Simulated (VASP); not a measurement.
BC, 4 atoms in the cell. The structure is hexagonal, space group P6_3/mmc (No. 194). Conventional cell: a = 2.700 Å, b = 2.700 Å, c = 5.108 Å, α = 90.00°, β = 90.00°, γ = 120.00°. B (site symmetry -6m2) has 3 C at 1.56 Å within 2.1 Å. C (site symmetry -6m2) has 3 B at 1.56 Å within 2.1 Å. 

```yaml
Program: VASP 6.6.1
Task: single point
Functional: PBE
Dispersion: D3(BJ)
Potentials_or_basis: VASP PAW PBE potentials, release 64 (B, C)
Cutoff: 600 eV
k_mesh: 6 × 6 × 4
Occupations: gaussian, width 0.1 eV
Spin: no spin polarisation
Dipole_correction: no
Further_INCAR_settings: ALGO = Normal; EDIFF = 1e-06; NBANDS = 15
```

Potentials or basis: VASP PAW PBE potentials, release 64 (B, C).

Launch:

```console
$ cat potpaw_PBE.64/B/POTCAR potpaw_PBE.64/C/POTCAR > POTCAR
$ mpirun -np 1 vasp_std > vasp.out
```

Hardware: 1 thread of Intel(R) Xeon(R) Processor (Emerald Rapids), on a shared host.

Question: How long does it take, and how much memory?

Answer: Run time: 14 s on 1 thread of Intel(R) Xeon(R) Processor (Emerald Rapids), on a shared host, peak memory 0.16 GiB. Counts: scf iterations 12, k points 21.
